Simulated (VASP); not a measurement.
Input of a VASP 6.6.1 run:

The input INCAR:

```
SYSTEM = Al3CrN4
PREC = Accurate
ENCUT = 600
EDIFF = 1E-6
ISMEAR = 0
SIGMA = 0.1
LREAL = .False.
LASPH = .True.
NELM = 200
ALGO = Normal
ISIF = 2
LWAVE = .False.
LCHARG = .False.
ISPIN = 2
MAGMOM = 0 0 0 3 0 0 0 0
LORBIT = 11
LMAXMIX = 4
GGA = PE
NBANDS = 34
GGA_COMPAT = .False.
```

Contents of KPOINTS:

```
regular mesh
0
Gamma
  4 4 4
  0 0 0
```

The input POSCAR:

```
Al3CrN4
1.0
    4.6364670700      0.0000000000      0.0000000000
    0.0000000000      4.6364670700      0.0000000000
    0.0000000000      0.0000000000      4.6364670700
Al Cr N
3 1 4
Direct
    0.5000000000      0.0000000000      0.5000000000
    0.0000000000      0.5000000000      0.5000000000
    0.5000000000      0.5000000000      0.0000000000
    0.0000000000      0.0000000000      0.0000000000
    0.5000000000      0.5000000000      0.5000000000
    0.0000000000      0.5000000000      0.0000000000
    0.5000000000      0.0000000000      0.0000000000
    0.0000000000      0.0000000000      0.5000000000
```

Potentials or basis: VASP PAW PBE potentials, release 64 (Al, Cr_pv, N).

The run is started by

```bash
$ cat potpaw_PBE.64/Al/POTCAR potpaw_PBE.64/Cr_pv/POTCAR potpaw_PBE.64/N/POTCAR > POTCAR
$ mpirun -np 1 vasp_std > vasp.out
```

(1) Estimate the band gap on the k mesh.

(2) Estimate the net moment.

## Answers

(1) 0.08 eV (least direct gap 0.38 eV).

(2) 3.00 μB per cell.

Caveat: the cell stands under tension; a cell with one magnetic atom can't hold antiferromagnetic order, which such compounds often take.

Timing: the PBE single point behind this (8 atoms in its input) took 3.1 min (wall time) on one MPI rank of virtual AMD Turin. The host was shared with other jobs, which can slow a run.
